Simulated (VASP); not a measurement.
MoS2, 6 atoms in the cell. The cell holds a slab with vacuum, 6 atoms: a = 3.185 Å, b = 3.185 Å, c = 21.671 Å, α = 90.00°, β = 90.00°, γ = 120.00°. 

* Program: VASP 6.6.1
* Task: single point
* Functional: PBEsol
* Potentials or basis: VASP PAW PBE potentials, release 64 (Mo_sv, S)
* Cutoff: 400 eV
* k mesh: 8 × 8 × 1
* Occupations: fermi-dirac, width 0.15 eV
* Spin: no spin polarisation
* Dipole correction: no
* k mesh for the DOS: 12 × 12 × 1
* Occupations for the DOS: tetrahedron
* Further INCAR settings: ALGO = Normal; EDIFF = 1e-06

Potentials or basis: VASP PAW PBE potentials, release 64 (Mo_sv, S).

Run with:

```bash
$ cat potpaw_PBE.64/Mo_sv/POTCAR potpaw_PBE.64/S/POTCAR > POTCAR
$ cp INCAR.step1 INCAR
$ cp KPOINTS.step1 KPOINTS
$ mpirun -np 1 vasp_std > vasp.out
$ cp INCAR.step2 INCAR
$ cp KPOINTS.step2 KPOINTS
$ mpirun -np 1 vasp_std > vasp.out
```

Hardware: 1 thread of Intel(R) Xeon(R) Platinum 8259CL CPU @ 2.50GHz (Skylake/Cascade Lake) (shared host).

Task: Estimate the wall time of this run.

Result: It took 110 s on 1 thread of Intel(R) Xeon(R) Platinum 8259CL CPU @ 2.50GHz (Skylake/Cascade Lake) (shared host), peak memory 0.27 GiB. Counts: k points 19.
